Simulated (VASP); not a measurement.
Set up this calculation in VASP 6.6.1, as the native input.

```yaml
Task: single point
Functional: r2SCAN
Potentials_or_basis: VASP PAW PBE potentials, release 64 (Ba_sv, Ti_sv, O)
Cutoff: 660 eV
k_mesh: 7 × 7 × 4
Occupations: fermi-dirac, width 0.05 eV
Spin: no spin polarisation
Hubbard_terms: Ti d U = 1.0 eV
Dipole_correction: no
Further_INCAR_settings: ALGO = Normal; EDIFF = 1e-06; NBANDS = 51
```

Crystal: BaTiO3.

```
Ba Ti O
1.0
     4.00730    0.00000    0.00000
     0.00000    4.00730    0.00000
     0.00000    0.00000    8.01460
Ba Ti O
2 2 6
Cartesian
  2.3139 2.3844 1.9229
  2.0570 1.8276 6.1203
  0.1419 4.0001 0.1061
  3.8069 3.8918 4.1558
  2.2804 3.7093 7.8525
  1.7205 3.8733 4.0115
  3.8827 2.3866 7.8876
  3.8235 1.8548 4.1970
  3.8544 0.0411 1.7952
  0.1626 0.0749 6.0314
```

The input as run:

POSCAR

```
BaTiO3
1.0
    4.0073000000      0.0000000000      0.0000000000
    0.0000000000      4.0073000000      0.0000000000
    0.0000000000      0.0000000000      8.0146000000
Ba Ti O
2 2 6
Direct
    0.5774118300      0.5950023200      0.2399217200
    0.5133239400      0.4560751000      0.7636477900
    0.0354144600      0.9982134600      0.0132376500
    0.9499882200      0.9711686500      0.5185272300
    0.5690732100      0.9256262100      0.9797733700
    0.4293289800      0.9665517700      0.5005258200
    0.9689020100      0.5955733500      0.9841481100
    0.9541317500      0.4628596100      0.5236707700
    0.9618464100      0.0102451400      0.2239939200
    0.0405791900      0.0186844000      0.7525536100
```

INCAR.step1

```
SYSTEM = BaTiO3
PREC = Accurate ; ENCUT = 660
ISMEAR = -1 ; SIGMA = 0.05
LREAL = .False. ; LASPH = .True.
NELM = 200 ; LMAXMIX = 4
LDAU = .True. ; LDAUTYPE = 2
LDAUL = -1 2 -1 ; LDAUU = 0 1 0
LDAUJ = 0 0 0 ; NBANDS = 51
GGA = PE ; ALGO = Normal
EDIFF = 1E-5 ; LWAVE = .True.
LCHARG = .False. ; GGA_COMPAT = .False.
KPAR = 4
```

INCAR.step2

```
SYSTEM = BaTiO3
PREC = Accurate ; ENCUT = 660
EDIFF = 1E-6 ; ISMEAR = -1
SIGMA = 0.05 ; LREAL = .False.
LASPH = .True. ; NELM = 200
ALGO = Normal ; ISIF = 2
LWAVE = .False. ; LCHARG = .False.
LMAXMIX = 4 ; LDAU = .True.
LDAUTYPE = 2 ; LDAUL = -1 2 -1
LDAUU = 0 1 0 ; LDAUJ = 0 0 0
LDAUPRINT = 1 ; METAGGA = R2SCAN
LMIXTAU = .True. ; NBANDS = 51
ISTART = 1 ; GGA_COMPAT = .False.
KPAR = 4
```

KPOINTS

```
Automatic mesh
0
Gamma
  7 7 4
  0 0 0
```

Potentials or basis: VASP PAW PBE potentials, release 64 (Ba_sv, Ti_sv, O).

Command:

```bash
$ cat potpaw_PBE.64/Ba_sv/POTCAR potpaw_PBE.64/Ti_sv/POTCAR potpaw_PBE.64/O/POTCAR > POTCAR
$ cp INCAR.step1 INCAR
$ mpirun -np 4 vasp_std > vasp.out
$ cp INCAR.step2 INCAR
$ mpirun -np 4 vasp_std > vasp.out
```

Results of the run:

```
Pressure               : 19.2 GPa
Largest force          : 8.660 eV/Å
Band gap on the k mesh : 1.91 eV
```

Caveat: the stress differs along the axes, from 15 to 21 GPa; the PAW data sets were made with another functional, which shifts forces and pressure a little; spin-orbit coupling is left out, which moves the levels of the heavy elements.

It took 21 min on 4 MPI ranks on Oxide Virtual Turin-like Processor, on a shared host, peak memory 0.84 GiB a rank.
